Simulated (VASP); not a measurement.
# FeSi (P2_13) in VASP: single point with r2SCAN

Aim: the single point of FeSi with r2SCAN.

Everything below comes from runs of VASP 6.6.1. Logs are shortened: lines on timing, memory, paths and dates and some standing lists are left out, and cuts for length are marked.

**1. The cell of the first run**

The structure is cubic, space group P2_13 (No. 198). Conventional cell: a = 4.402 Å, b = 4.402 Å, c = 4.402 Å, α = 90.00°, β = 90.00°, γ = 90.00°. Fe (site symmetry 3) has 7 Si at 2.22 to 2.46 Å and 6 Fe at 2.70 Å within 2.9 Å. Si (site symmetry 3) has 7 Fe at 2.22 to 2.46 Å and 6 Si at 2.72 Å within 2.9 Å.

**2. Single point, r2SCAN, collinear spin, ferromagnetic start**

The input, POSCAR:

```
FeSi
1.0
    4.4022097900      0.0000000000      0.0000000000
    0.0000000000      4.4022097900      0.0000000000
    0.0000000000      0.0000000000      4.4022097900
Fe Si
4 4
Direct
    0.3635403900      0.1364596100      0.8635403900
    0.1364596100      0.8635403900      0.3635403900
    0.8635403900      0.3635403900      0.1364596100
    0.6364596100      0.6364596100      0.6364596100
    0.6542152300      0.8457847700      0.1542152300
    0.8457847700      0.1542152300      0.6542152300
    0.1542152300      0.6542152300      0.8457847700
    0.3457847700      0.3457847700      0.3457847700
```

The input, INCAR.step1:

```
  PREC = Accurate
  ENCUT = 660
  ISMEAR = 0
  SIGMA = 0.1
  LREAL = F
  LASPH = T
  NELM = 200
  ISPIN = 2
  MAGMOM = 4 4 4 4 0 0 0 0
  LMAXMIX = 4
  NBANDS = 38
  GGA = PE
  ALGO = Normal
  EDIFF = 1E-5
  LWAVE = T
  LCHARG = F
  GGA_COMPAT = F
```

The input, INCAR.step2:

```
  PREC = Accurate
  ENCUT = 660
  EDIFF = 1E-6
  ISMEAR = 0
  SIGMA = 0.1
  LREAL = F
  LASPH = T
  NELM = 200
  ALGO = Normal
  ISIF = 2
  LWAVE = F
  LCHARG = T
  ISPIN = 2
  MAGMOM = 4 4 4 4 0 0 0 0
  LORBIT = 11
  LMAXMIX = 4
  METAGGA = R2SCAN
  LMIXTAU = T
  LELF = T
  LVHAR = T
  NBANDS = 38
  ISTART = 1
  GGA_COMPAT = F
```

The input, KPOINTS:

```
regular mesh
0
Gamma
  4 4 4
```

Potentials or basis: VASP PAW PBE potentials, release 64 (Fe, Si).

Run with:

```bash
> cat potpaw_PBE.64/Fe/POTCAR potpaw_PBE.64/Si/POTCAR > POTCAR
> cp INCAR.step1 INCAR
> mpirun -np 1 vasp_std > vasp.out
> cp INCAR.step2 INCAR
> mpirun -np 1 vasp_std > vasp.out
```

OUTCAR:

```text
PREC = Accurate
   ENCUT = 660
   EDIFF = 1E-6
   ISMEAR = 0
   LREAL = F
   LASPH = T
   NELM = 200
   ISIF = 2
   ISPIN = 2
   LORBIT = 11
   METAGGA = R2SCAN
   ISTART = 1

 ion  position               nearest neighbor table
   1  0.364  0.136  0.864-   5 2.22   6 2.32   7 2.32   8 2.32   7 2.46   8 2.46   6 2.46   2 2.70
                             2 2.70   3 2.70   4 2.70   3 2.70   4 2.70
   2  0.136  0.864  0.364-   6 2.22   5 2.32   7 2.32   8 2.32   5 2.46   7 2.46   8 2.46   1 2.70
                             1 2.70   3 2.70   3 2.70   4 2.70   4 2.70
   3  0.864  0.364  0.136-   7 2.22   6 2.32   5 2.32   8 2.32   6 2.46   5 2.46   8 2.46   1 2.70
                             4 2.70   2 2.70   2 2.70   1 2.70   4 2.70
   4  0.636  0.636  0.636-   8 2.22   6 2.32   7 2.32   5 2.32   6 2.46   5 2.46   7 2.46   2 2.70
                             3 2.70   1 2.70   3 2.70   1 2.70   2 2.70
   5  0.654  0.846  0.154-   1 2.22   2 2.32   3 2.32   4 2.32   3 2.46   4 2.46   2 2.46   6 2.72
                             6 2.72   8 2.72   8 2.72   7 2.72   7 2.72
   6  0.846  0.154  0.654-   2 2.22   1 2.32   3 2.32   4 2.32   1 2.46   3 2.46   4 2.46   5 2.72
                             5 2.72   8 2.72   7 2.72   7 2.72   8 2.72
   7  0.154  0.654  0.846-   3 2.22   2 2.32   1 2.32   4 2.32   2 2.46   1 2.46   4 2.46   8 2.72
                             8 2.72   5 2.72   6 2.72   6 2.72   5 2.72
   8  0.346  0.346  0.346-   4 2.22   2 2.32   3 2.32   1 2.32   2 2.46   1 2.46   3 2.46   7 2.72
                             7 2.72   5 2.72   6 2.72   5 2.72   6 2.72

  LATTYP: Found a simple cubic cell.
 ALAT       =     4.4022097900

  Lattice vectors:

 A1 = (   4.4022097900,   0.0000000000,   0.0000000000)
 A2 = (   0.0000000000,   4.4022097900,   0.0000000000)
 A3 = (   0.0000000000,   0.0000000000,   4.4022097900)

Analysis of symmetry for initial positions (statically):
=====================================================================
 Subroutine PRICEL returns:
 Original cell was already a primitive cell.

 Routine SETGRP: Setting up the symmetry group for a
 simple cubic supercell.

 Subroutine GETGRP returns: Found 12 space group operations
 (whereof  3 operations were pure point group operations)
 out of a pool of 48 trial point group operations.

The static configuration has the point symmetry C_3 .
 The point group associated with its full space group is T   .

Analysis of symmetry for dynamics (positions and initial velocities):
=====================================================================
 Subroutine PRICEL returns:
 Original cell was already a primitive cell.

 Routine SETGRP: Setting up the symmetry group for a
 simple cubic supercell.

 Subroutine GETGRP returns: Found 12 space group operations
 (whereof  3 operations were pure point group operations)
 out of a pool of 48 trial point group operations.

The dynamic configuration has the point symmetry C_3 .
 The point group associated with its full space group is T   .

Analysis of structural, dynamic, and magnetic symmetry:
=====================================================================
 Subroutine PRICEL returns:
 Original cell was already a primitive cell.

 Routine SETGRP: Setting up the symmetry group for a
 simple cubic supercell.

 Subroutine GETGRP returns: Found 12 space group operations
 (whereof  3 operations were pure point group operations)
 out of a pool of 48 trial point group operations.

The overall configuration has the point symmetry C_3 .
 The point group associated with its full space group is T   .

 Subroutine INISYM returns: Found 12 space group operations
 (whereof  3 operations are pure point group operations),
 and found     1 'primitive' translations

----------------------------------------------------------------------------------------

                                     Primitive cell

  volume of cell :      85.3124

  direct lattice vectors                    reciprocal lattice vectors
     4.402209790  0.000000000  0.000000000     0.227158643  0.000000000  0.000000000
     0.000000000  4.402209790  0.000000000     0.000000000  0.227158643  0.000000000
     0.000000000  0.000000000  4.402209790     0.000000000  0.000000000  0.227158643

  length of vectors
     4.402209790  4.402209790  4.402209790     0.227158643  0.227158643  0.227158643

  position of ions in fractional coordinates (direct lattice)
     0.363540390  0.136459610  0.863540390
[... 68 lines left out ...]
   ISTART =      1    job   : 0-new  1-cont  2-samecut
   ICHARG =      0    charge: 1-file 2-atom 10-const
   ISPIN  =      2    spin polarized calculation?
   LNONCOLLINEAR =      F non collinear calculations
   LSORBIT =      F    spin-orbit coupling
   LASPH  =      T    aspherical Exc in radial PAW
   ENCUT  =  660.0 eV  48.51 Ry    6.96 a.u.   9.22  9.22  9.22*2*pi/ulx,y,z
   NELM   =    200;   NELMIN=  2; NELMDL=  0     # of ELM steps
   EDIFF  = 0.1E-05   stopping-criterion for ELM
   LREAL  =      F    real-space projection
   EDIFFG = 0.1E-04   stopping-criterion for IOM
   NSW    =      0    number of steps for IOM
   IBRION =     -1    ionic relax: 0-MD 1-quasi-New 2-CG
   NFREE  =      0    steps in history (QN), initial steepest desc. (CG)
   ISIF   =      2    stress and relaxation
   ISYM   =      2    0-nonsym 1-usesym 2-fastsym
   POTIM  = 0.5000    time-step for ionic-motion
   TEBEG  =    0.0;   TEEND  =   0.0 temperature during run
   PSTRESS=    0.0 pullay stress
   NELECT =      48.0000    total number of electrons
   NUPDOWN=      -1.0000    fix difference up-down
   EMIN   =  10.00;   EMAX   =-10.00  energy-range for DOS
   EFERMI =   0.00;   METHOD = LEGACY
   ISMEAR =     0;   SIGMA  =   0.10  broadening in eV -4-tet -1-fermi 0-gaus
   EFERMI_NEDOS =   21; number of points for ismear=-14 and -15
   IALGO  =     38    algorithm
   IMIX   =      4    mixing-type and parameters
     AMIX     =   0.40;   BMIX     =  1.00
     AMIX_MAG =   1.60;   BMIX_MAG =  1.00
  volume/ion in A,a.u.               =      10.66        71.96
  Fermi-wavevector in a.u.,A,eV,Ry     =   1.351506  2.553975 24.851957  1.826567
  Thomas-Fermi vector in A             =   2.478922
   LORBIT       =     11    0 simple, 1 ext, 2 COOP (PROOUT), +10 PAW based schemes
   METAGGA = R2SCAN    functional components
   LHFCALC =     F    Hartree Fock is set to
   AEXX    =    0.0000 exact exchange contribution
   IVDW    =     0    specifies the selected vdW correction
   LEPSILON=     F    determine dielectric tensor
   LRPA    =     F    only Hartree local field effects (RPA)
 spin polarized calculation
 Gauss-broadening in eV      SIGMA  =   0.10
  energy-cutoff  :      660.00
  volume of cell :       85.31
 maximum number of plane-waves:      3328
 NGX is ok and might be reduce to    40

 number of electron      48.0000013 magnetization       0.0000008

 number of electron      48.0000013 magnetization      -0.0000002

 Free energy of the ion-electron system (eV)
  ---------------------------------------------------
  ext. energy  EPLUGINS =         0.00000000
  ---------------------------------------------------
  free energy    TOTEN  =       -94.72186160 eV

  energy without entropy =      -94.71996703  energy(sigma->0) =      -94.72091432

 E-fermi :  10.1810     XC(G=0): -13.9849

 val. band max:       10.0376050275   @ k =   0.2500   0.0000   0.0000
 cond. band min:      10.3442514420   @ k =   0.2500   0.2500   0.0000
 fundamental gap:      0.3066464145
 Fermi energy:        10.1810060490

 spin component 1

 k-point     1 :       0.0000    0.0000    0.0000
  band No.  band energies     occupation
      1      -4.2121      1.00000
      2       1.5806      1.00000
      3       1.5806      1.00000
      4       1.5806      1.00000
      5       4.5581      1.00000
      6       4.5581      1.00000
[... 418 lines left out ...]
     35      16.7239      0.00000
     36      16.7239      0.00000
 Fermi energy:        10.1810060490

 spin component 2

 k-point     1 :       0.0000    0.0000    0.0000
  band No.  band energies     occupation
      1      -4.2121      1.00000
      2       1.5806      1.00000
      3       1.5806      1.00000
      4       1.5806      1.00000
      5       4.5581      1.00000
      6       4.5581      1.00000
[... 418 lines left out ...]
     35      16.7239      0.00000
     36      16.7239      0.00000
 [bands above 36 left out]

------------------------ aborting loop because EDIFF is reached ----------------------------------------

  FORCE on cell =-STRESS in cart. coord.  units (eV):
  Direction    XX          YY          ZZ          XY          YZ          ZX
  --------------------------------------------------------------------------------------
  -------------------------------------------------------------------------------------
  Total        0.1431440      0.1431440      0.1431440     -0.0000000     -0.0000000      0.0000000
  in kB        2.6882610      2.6882610      2.6882610     -0.0000000     -0.0000000      0.0000000
  external PRESSURE =       2.6882610 kB  Pullay stress =       0.0000000 kB

 VOLUME and BASIS-vectors are now :
 -----------------------------------------------------------------------------
  energy-cutoff  :      660.00
  volume of cell :       85.31
      direct lattice vectors                 reciprocal lattice vectors
     4.402209790  0.000000000  0.000000000     0.227158643  0.000000000  0.000000000
     0.000000000  4.402209790  0.000000000     0.000000000  0.227158643  0.000000000
     0.000000000  0.000000000  4.402209790     0.000000000  0.000000000  0.227158643

 POSITION                                       TOTAL-FORCE (eV/Angst)
 -----------------------------------------------------------------------------------
      1.60038      0.60072      3.80149        -0.099581      0.099581     -0.099581
      0.60072      3.80149      1.60038         0.099581     -0.099581     -0.099581
      3.80149      1.60038      0.60072        -0.099581     -0.099581      0.099581
      2.80183      2.80183      2.80183         0.099581      0.099581      0.099581
      2.87999      3.72332      0.67889         0.379809     -0.379809      0.379809
      3.72332      0.67889      2.87999        -0.379809      0.379809      0.379809
      0.67889      2.87999      3.72332         0.379809      0.379809     -0.379809
      1.52222      1.52222      1.52222        -0.379809     -0.379809     -0.379809
 -----------------------------------------------------------------------------------
    total drift:                               -0.000000     -0.000000     -0.000000

  FREE ENERGIE OF THE ION-ELECTRON SYSTEM (eV)
  ---------------------------------------------------
  free  energy   TOTEN  =       -94.7218615995 eV

  energy  without entropy=      -94.7199670314  energy(sigma->0) =      -94.72091432

 total charge

# of ion       s       p       d       tot
------------------------------------------
    1        0.461   0.707   6.590   7.758
    2        0.461   0.707   6.590   7.758
    3        0.461   0.707   6.590   7.758
    4        0.461   0.707   6.590   7.758
    5        0.723   0.927   0.000   1.650
    6        0.723   0.927   0.000   1.650
    7        0.723   0.927   0.000   1.650
    8        0.723   0.927   0.000   1.650
--------------------------------------------------
tot          4.736   6.534  26.361  37.632

 magnetization (x)

# of ion       s       p       d       tot
------------------------------------------
    1        0.000  -0.000   0.000   0.000
    2        0.000  -0.000   0.000   0.000
    3        0.000  -0.000   0.000   0.000
    4        0.000  -0.000   0.000   0.000
    5        0.000   0.000   0.000   0.000
    6        0.000   0.000   0.000   0.000
    7        0.000   0.000   0.000   0.000
    8        0.000   0.000   0.000   0.000
--------------------------------------------------
tot          0.000   0.000   0.000   0.000
```

It took 12 min on 1 thread of Oxide Virtual Turin-like, shared host; peak memory 0.31 GiB.

Results:

```
Free energy                                           : -94.7219 eV
Pressure                                              : 0.3 GPa
Largest force                                         : 0.658 eV/Å
Band gap on the k mesh                                : 0.31 eV (least direct gap 0.39 eV)
Net moment                                            : 0.00 μB per cell
Valence electrons inside the program's atomic spheres : Fe 7.76; Si 1.65
```

Forces in eV/Å, atoms in the order of the input:
```
Fe  -0.100  0.100 -0.100
Fe   0.100 -0.100 -0.100
Fe  -0.100 -0.100  0.100
Fe   0.100  0.100  0.100
Si   0.380 -0.380  0.380
Si  -0.380  0.380  0.380
Si   0.380  0.380 -0.380
Si  -0.380 -0.380 -0.380
```

Caveat: the moments typed at the start vanished in this run; the PAW data sets were made with another functional, which shifts forces and pressure a little. A k mesh can miss the band edges.
